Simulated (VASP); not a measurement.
# Ge: single point with r2SCAN

Ge:

```
Ge
1.0
    -2.49726    2.49726    1.41837
     2.49726   -2.49726    1.41837
     2.49726    2.49726   -1.41837
Ge
2
Cartesian
  2.4973 0.0000 0.7092
  0.0000 0.0000 1.4184
```

This cell differs from its parent crystal: strain -0.030 along x and y, +0.015 along z.

| Quantity | Value |
| --- | --- |
| Program | VASP 6.6.1 |
| Task | single point |
| Functional | r2SCAN |
| Potentials or basis | VASP PAW PBE potentials, release 64 (Ge_d) |
| Cutoff | 520 eV |
| k mesh | 20 × 20 × 20 |
| Occupations | gaussian, width 0.15 eV |
| Spin | no spin polarisation |

| Quantity | Value |
| --- | --- |
| Pressure | 4.8 GPa |
| Band gap on the k mesh | zero (bands 14 and 15 overlap by 6.12 eV) |

Stress tensor (GPa, compression positive):
```
5.52 0.00 0.00
0.00 5.52 0.00
0.00 0.00 3.34
```

Levels at points of the mesh, in eV from the Fermi level:
```tsv
k point	band 10	band 11	band 12	band 13	band 14	band 15	band 16	band 17	band 18	band 19
(0.00, 0.00, 0.00)	-25.15	-14.36	-3.34	-2.46	-2.46	3.84	8.11	8.30	8.69	8.69
(0.50, 0.00, 0.00)	-25.22	-8.88	-7.07	-2.53	-2.13	-1.84	2.65	4.03	6.26	9.94
(0.50, 0.50, 0.00)	-25.26	-11.26	-11.26	0.82	0.82	2.79	2.79	7.40	7.40	11.32
(0.50, 0.50, 0.50)	-25.32	-9.18	-9.18	-6.44	-6.44	5.66	5.66	12.86	12.86	16.53
```

It took 13 min on 1 thread of Intel(R) Xeon(R) 6975P-C (Granite Rapids), with other jobs on the host, peak memory 0.46 GiB.

Caveat: the cell differs from its parent crystal (strain -0.030 along x and y, +0.015 along z); the cell stands under pressure; the PAW data sets were made with another functional, which shifts forces and pressure a little.
